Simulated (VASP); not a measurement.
# BaTiO3 (P4mm) in VASP: notebook, part 2 of 2

VASP 6.6.1.

## 3. Relaxation of volume and atoms at fixed shape, PBE

Contents of INCAR:

```
PREC     = Accurate       # precision mode
ENCUT    = 600            # plane-wave cutoff, eV
EDIFF    = 1E-7           # SCF threshold, eV
ISMEAR   = 0              # smearing method
SIGMA    = 0.01           # smearing width, eV
LREAL    = F              # projectors in reciprocal space
LASPH    = T              # aspherical terms in the spheres
NELM     = 120            # most SCF steps
ALGO     = Normal         # electronic algorithm
ISIF     = 8              # what is computed and relaxed
LWAVE    = F              # write WAVECAR
LCHARG   = F              # write CHGCAR
GGA      = PE             # functional
IBRION   = 2              # ionic algorithm
NSW      = 80             # ionic steps
EDIFFG   = -0.01          # ionic threshold
GGA_COMPAT= F            
NELMIN   = 4
```

Contents of KPOINTS:

```
regular mesh
0
Gamma
  4 4 4
```

Contents of POSCAR:

```
BaTiO3
1.0
    3.9998000000      0.0000000000      0.0000000000
    0.0000000000      3.9998000000      0.0000000000
    0.0000000000      0.0000000000      4.0180000000
Ba Ti O
1 1 3
Direct
    0.0000000000      0.0000000000      0.0000000000
    0.5000000000      0.5000000000      0.4900000000
    0.5000000000      0.5000000000      0.0190000000
    0.5000000000      0.0000000000      0.5170000000
    0.0000000000      0.5000000000      0.5170000000
```

Potentials or basis: VASP PAW PBE potentials, release 64 (Ba_sv, Ti_sv, O).

Launch:

```sh
cat potpaw_PBE.64/Ba_sv/POTCAR potpaw_PBE.64/Ti_sv/POTCAR potpaw_PBE.64/O/POTCAR > POTCAR
mpirun -np 1 vasp_std > vasp.out
```

OUTCAR:

```text
PREC = Accurate
   ENCUT = 600
   EDIFF = 1E-7
   ISMEAR = 0
   LREAL = F
   LASPH = T
   NELM = 120
   ISIF = 8
   GGA = PE
   IBRION = 2
   NSW = 80
   EDIFFG = -0.01
   NELMIN = 4

 ion  position               nearest neighbor table
   1  0.000  0.000  0.000-   4 2.79   5 2.79   5 2.79   4 2.79   3 2.83   3 2.83   3 2.83   3 2.83
                             4 2.88   5 2.88   5 2.88   4 2.88   2 3.45   2 3.45   2 3.45   2 3.45
   2  0.500  0.500  0.490-   3 1.89   4 2.00   5 2.00   4 2.00   5 2.00   3 2.13   1 3.45   1 3.45
                             1 3.45   1 3.45   1 3.49   1 3.49   1 3.49   1 3.49
   3  0.500  0.500  0.019-   2 1.89   2 2.13   1 2.83   1 2.83   1 2.83   1 2.83
   4  0.500  0.000  0.517-   2 2.00   2 2.00   1 2.79   1 2.79   1 2.88   1 2.88
   5  0.000  0.500  0.517-   2 2.00   2 2.00   1 2.79   1 2.79   1 2.88   1 2.88

  LATTYP: Found a simple tetragonal cell.
 ALAT       =     3.9998000000
 C/A-ratio  =     1.0045502275

  Lattice vectors:
[... 294 lines left out ...]

[... ionic steps 4 to 8 ...]

--------------------------------------- Ionic step        9  -------------------------------------------

 number of electron      40.0000016 magnetization

------------------------ aborting loop because EDIFF is reached ----------------------------------------
[... 73 lines left out ...]
--------------------------------------- Ionic step       11  -------------------------------------------

 number of electron      40.0000017 magnetization

 Free energy of the ion-electron system (eV)
  ---------------------------------------------------
  ext. energy  EPLUGINS =         0.00000000
  ---------------------------------------------------
  free energy    TOTEN  =       -40.01668278 eV

  energy without entropy =      -40.01668278  energy(sigma->0) =      -40.01668278

 E-fermi :   3.8216     XC(G=0): -11.0580

 val. band max:        3.6463986153   @ k =   0.5000   0.5000   0.5000
 cond. band min:       5.3872095157   @ k =   0.0000   0.0000   0.0000
 fundamental gap:      1.7408109004
 Fermi energy:         3.8216325914

 k-point     1 :       0.0000    0.0000    0.0000
  band No.  band energies     occupation
      1     -53.0249      2.00000
      2     -29.3058      2.00000
      3     -29.2199      2.00000
      4     -29.2199      2.00000
      5     -21.3694      2.00000
      6     -13.2656      2.00000
[... 507 lines left out ...]
  FREE ENERGIE OF THE ION-ELECTRON SYSTEM (eV)
  ---------------------------------------------------
  free  energy   TOTEN  =       -40.0166827824 eV

  energy  without entropy=      -40.0166827824  energy(sigma->0) =      -40.01668278

 reached required accuracy - stopping structural energy minimisation
```

OSZICAR:

```text
N       E                     dE             d eps       ncg     rms          rms(c)
DAV:   1     0.494860845167E+03    0.49486E+03   -0.23121E+04   864   0.200E+03
DAV:   2     0.711892411434E+01   -0.48774E+03   -0.47930E+03  1032   0.526E+02
DAV:   3    -0.483422221662E+02   -0.55461E+02   -0.52729E+02  1296   0.157E+02
[... 121 lines left out ...]
DAV:   2    -0.400166850317E+02   -0.22719E-03   -0.26020E-03   904   0.358E-01    0.371E-02
DAV:   3    -0.400166853942E+02   -0.36249E-06   -0.12119E-04  1216   0.843E-02    0.199E-02
DAV:   4    -0.400166830686E+02    0.23256E-05   -0.17986E-05  1128   0.414E-02    0.106E-02
DAV:   5    -0.400166828764E+02    0.19215E-06   -0.57321E-06  1048   0.203E-02    0.298E-03
DAV:   6    -0.400166827824E+02    0.94033E-07   -0.64233E-07  1128   0.794E-03
  11 F= -.40016683E+02 E0= -.40016683E+02  d E =-.982707E-04
```

CONTCAR:

```text
BaTiO3
   1.00000000000000
     4.0445912270577198    0.0000000000000000    0.0000000000000000
     0.0000000000000000    4.0445912270577198    0.0000000000000000
     0.0000000000000000    0.0000000000000000    4.0629950373313459
  Ba              Ti              O
     1     1     3
Direct
     0.0000000000000000    1.0000000000000000    0.9983024057136300
     0.5000000000000000    0.5000000000000000    0.4809791062186341
     0.5000000000000000    0.5000000000000000    0.0296558257848723
     0.5000000000000000    1.0000000000000000    0.5170313311414350
     0.0000000000000000    0.5000000000000000    0.5170313311414350

  0.00000000E+00  0.00000000E+00  0.00000000E+00
  0.00000000E+00  0.00000000E+00  0.00000000E+00
  0.00000000E+00  0.00000000E+00  0.00000000E+00
  0.00000000E+00  0.00000000E+00  0.00000000E+00
  0.00000000E+00  0.00000000E+00  0.00000000E+00
```

Wall time 3.5 min (1 thread of Intel Xeon 8481C, shared host); peak memory 0.21 GiB.

What came out:

* Free energy: -40.0167 eV
* Relaxed volume: 13.29 Å³/atom
* Relaxed cell: a = 4.045 Å, b = 4.045 Å, c = 4.063 Å, α = 90.00°, β = 90.00°, γ = 90.00°
* Space group after relaxing (to 0.1 Å): P4mm (No. 99)
* Energy gained by relaxing: 7.5 meV/atom
* Ionic steps: 11
* Pressure after relaxing: 0.0 GPa
* Largest force after relaxing: 0.009 eV/Å
* Band gap on the k mesh: 1.74 eV (least direct gap 2.15 eV)

Forces in eV/Å, atoms in the order of the input:
```
Ba   0.000  0.000 -0.006
Ti   0.000  0.000  0.009
O    0.000  0.000  0.007
O    0.000  0.000 -0.005
O    0.000  0.000 -0.005
```

Step by step:
```
step  energy change (eV)  largest force (eV/Å)  pressure (GPa)  volume (Å³)
   1              0.0000                0.3087            4.06        64.28
   2             -0.0154                0.4586           -3.09        67.36
   3             -0.0252                0.3923           -0.49        66.14
   4             -0.0347                0.1854           -0.14        66.25
   5             -0.0368                0.0586            0.19        66.33
   6             -0.0368                0.0572            0.17        66.32
   7             -0.0373                0.0511           -0.09        66.47
   8             -0.0374                0.0476           -0.24        66.56
   9             -0.0376                0.0506            0.11        66.44
  10             -0.0376                0.0429            0.05        66.46
  11             -0.0377                0.0089           -0.02        66.47
```

Final structure:
```
Ba Ti O
1.0
     4.04459    0.00000    0.00000
     0.00000    4.04459    0.00000
     0.00000    0.00000    4.06300
Ba Ti O
1 1 3
Cartesian
  0.0000 4.0446 4.0561
  2.0223 2.0223 1.9542
  2.0223 2.0223 0.1205
  2.0223 4.0446 2.1007
  0.0000 2.0223 2.1007
```

Levels at points of the mesh, in eV from the valence-band top:
```
           k point  band 17  band 18  band 19  band 20  band 21  band 22  band 23  band 24
(0.00, 0.00, 0.00)    -1.11    -0.53    -0.41    -0.41     1.74     2.17     2.17     3.81
(0.50, 0.00, 0.00)    -1.78    -1.60    -1.18    -1.02     2.27     3.34     3.43     3.99
(0.50, 0.50, 0.00)    -1.87    -1.15    -1.15    -0.08     3.45     3.45     3.77     4.46
(0.00, 0.00, 0.50)    -1.91    -1.89    -0.71    -0.71     1.89     3.52     3.52     3.81
(0.50, 0.00, 0.50)    -1.76    -0.94    -0.91    -0.27     3.37     3.53     3.79     4.60
(0.50, 0.50, 0.50)    -2.42    -0.19    -0.19     0.00     3.98     4.02     4.02     6.19
```

Caveat: spin-orbit coupling is left out, which moves the levels of the heavy elements.
